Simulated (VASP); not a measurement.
Set up this calculation in VASP 6.6.1, as the native input.

* Task: single point
* Functional: LDA
* Potentials or basis: VASP PAW LDA potentials, release 64 (Hf_pv, O)
* Cutoff: 600 eV
* k mesh: 8 × 8 × 8
* Occupations: gaussian, width 0.05 eV
* Spin: no spin polarisation
* Dipole correction: no
* Further INCAR settings: ALGO = Normal; EDIFF = 1e-06; NBANDS = 18

The structure of HfO2 lies in POSCAR:

```
HfO2
1.0
    0.0000000000      2.6598000000      2.4552000000
    2.6598000000      0.0000000000      2.4552000000
    2.6598000000      2.6598000000      0.0000000000
Hf O
1 2
Direct
    0.0000000000      0.0000000000      0.0000000000
    0.2500000000      0.2500000000      0.2500000000
    0.7500000000      0.7500000000      0.7500000000
```

This cell differs from its parent crystal: strain +0.040 along x and y, -0.040 along z.

The input as run:

INCAR

```
PREC = Accurate
ENCUT = 600
EDIFF = 1E-6
ISMEAR = 0
SIGMA = 0.05
LREAL = F
LASPH = T
NELM = 120
ALGO = Normal
ISIF = 2
LWAVE = F
LCHARG = F
GGA = CA
NBANDS = 18
GGA_COMPAT = F
```

KPOINTS

```
regular mesh
0
Gamma
  8 8 8
```

Potentials or basis: VASP PAW LDA potentials, release 64 (Hf_pv, O).

Launch:

```console
$ cat potpaw_LDA.64/Hf_pv/POTCAR potpaw_LDA.64/O/POTCAR > POTCAR
$ mpirun -np 1 vasp_std > vasp.out
```

Results of the run:

The pressure is -26.2 GPa and the band gap on the k mesh is 2.51 eV (least direct gap 2.72 eV).

Caveat: the cell differs from its parent crystal (strain +0.040 along x and y, -0.040 along z); the stress differs along the axes, from -38 to -3 GPa; spin-orbit coupling is left out, which moves the levels of the heavy elements.

Wall time 49 s on 1 thread of Intel(R) Xeon(R) Processor (Emerald Rapids), on a shared host, peak memory 0.18 GiB.
